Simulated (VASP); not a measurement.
A run of VASP 6.6.1 is set up as follows.

INCAR

```
SYSTEM = Li2O
ALGO = Normal
EDIFF = 1E-7
ENCUT = 520
GGA = PS
ISIF = 2
ISMEAR = -1
LASPH = .TRUE.
LCHARG = .FALSE.
LREAL = Auto
LWAVE = .FALSE.
NBANDS = 66
NELM = 100
PREC = Accurate
SIGMA = 0.002
```

The input KPOINTS:

```
k-points
0
G
  2 2 2
  0 0 0
```

File POSCAR:

```
Li2O
1.0
    0.0000000000      4.6100000000      4.6100000000
    4.6100000000      0.0000000000      4.6100000000
    4.6100000000      4.6100000000      0.0000000000
Li O
16 8
Direct
    0.0635574837      0.1697830803      0.1303470716
    0.2704446855      0.3225054230      0.2930260304
    0.0806941432      0.1339913232      0.6444685466
    0.1786117137      0.6807158351      0.7918655098
   -0.1203687636      0.7240347072      0.2469197397
    0.3277657267      0.8835357918      0.3525162690
    0.0664642082      0.6427765727      0.5945336226
    0.2553253796      0.8224186551      0.9802277657
    0.5242841649      0.2876464208     -0.1396637744
    0.8199783080      0.3992407809      0.3686117137
    0.4797180043      0.1616919740      0.6883947939
    0.7416702820      0.3454880694      0.8791323210
    0.5772776573      0.6560195228      0.1665401302
    0.7535466377      1.0833514100      0.3451518438
    0.5828308026      0.6722885033      0.6655206074
    0.7809327549      0.8718655098      0.8437527115
   -0.0656182213      0.0105206074      0.0571149675
   -0.0491865510      0.0853253796      0.5244143167
   -0.1331670282      0.5549240781      0.0301084599
   -0.0760845987      0.4756507592      0.5630043384
    0.4051193059     -0.0097830803      0.0254013015
    0.4604121475      0.0069414317      0.4925162690
    0.4259869848      0.5131670282      0.0096312364
    0.3963232104      0.5013991323      0.5275379610
```

Potentials or basis: VASP PAW PBE potentials, release 64 (Li_sv, O).

Run with:

```console
$ cat potpaw_PBE.64/Li_sv/POTCAR potpaw_PBE.64/O/POTCAR > POTCAR
$ mpirun -np 1 vasp_std > vasp.out
```

Predict the largest force.

4.803 eV/Å.

Predict the band gap on the k mesh.

4.24 eV, direct.

Forces on the atoms (eV/Å):
```
Li  -0.810 -0.623  1.028
Li   0.476  0.831  0.375
Li   1.438  2.069  1.058
Li   0.001  1.439 -0.442
Li   0.259 -0.055  0.125
Li   1.340  0.736  0.319
Li  -1.308 -0.866 -1.606
Li   1.153  0.561  1.326
Li   0.381 -0.706 -1.562
Li   1.155  0.394 -0.458
Li  -0.882 -2.024 -1.256
Li   0.674  3.429  1.454
Li   0.658 -2.068 -3.005
Li  -0.047 -0.742 -1.005
Li   0.235 -0.530  1.008
Li   1.013 -0.421  0.102
O   -0.401 -1.123  0.613
O   -3.155 -1.160 -3.431
O   -2.078  2.526  2.507
O   -0.112 -1.671  0.645
O   -0.297 -0.007  1.610
O    0.429  0.165 -1.043
O   -1.165 -1.392 -0.163
O    1.042  1.237  1.800
```

Caveat: the k points lie up to 0.59 Å⁻¹ apart; the PAW data sets were made with another functional, which shifts forces and pressure a little. PBEsol gaps usually lie below the measured ones, often by a third to a half.

The PBEsol single point behind this (24 atoms in its input) took 3.1 min (wall time) on one MPI rank of Intel Xeon Platinum 8488C (Sapphire Rapids). The host was shared with other jobs, which can slow a run.
